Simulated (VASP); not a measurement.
A run of VASP 6.6.1 is set up as follows.

The input INCAR:

```
PREC = Accurate ; ENCUT = 600
EDIFF = 1E-6 ; ISMEAR = -1
SIGMA = 0.03 ; LREAL = F
LASPH = T ; NELM = 100
ALGO = Normal ; ISIF = 3
LWAVE = F ; LCHARG = F
GGA = PE ; IBRION = 2
NSW = 100 ; EDIFFG = -0.005
```

File KPOINTS:

```
regular mesh
0
Gamma
  16 16 9
```

Contents of POSCAR:

```
TiH2
1.0
    2.8878374627      0.0000000000      0.0000000000
   -1.4439187314      2.5009406047      0.0000000000
    0.0000000000      0.0000000000      4.6205399404
Ti H
1 2
Direct
    0.0000000000      0.0000000000      0.0000000000
    0.3333333333      0.6666666667      0.2500000000
    0.6666666667      0.3333333333      0.7500000000
```

Potentials or basis: VASP PAW PBE potentials, release 64 (Ti_sv, H).

Run with:

```bash
$ cat potpaw_PBE.64/Ti_sv/POTCAR potpaw_PBE.64/H/POTCAR > POTCAR
$ mpirun -np 1 vasp_std > vasp.out
```

**Question.** Predict the relaxed volume.

**Answer.** 11.08 Å³/atom.

**Question.** Predict the band gap on the k mesh.

**Answer.** Zero (bands 7 and 8 overlap by 0.13 eV).

**Question.** Estimate the space group after relaxing (to 0.1 Å).

**Answer.** P-3m1 (No. 164).

**Question.** What does it give for the relaxed cell?

**Answer.** a = 2.827 Å, b = 2.827 Å, c = 4.806 Å, α = 90.00°, β = 90.00°, γ = 120.00°.

Final structure:
```
Ti H
1.0
     2.82652    0.00000    0.00000
    -1.41326    2.44784    0.00000
     0.00000    0.00000    4.80635
Ti H
1 2
Cartesian
  0.0000 0.0000 0.0000
  0.0000 1.6319 1.0154
  1.4133 0.8159 3.7909
```

Timing: the PBE cell relaxation behind this (3 atoms in its input) needed 7.8 min on one MPI rank of Intel Xeon 6975P-C (Granite Rapids). The host was shared with other jobs.
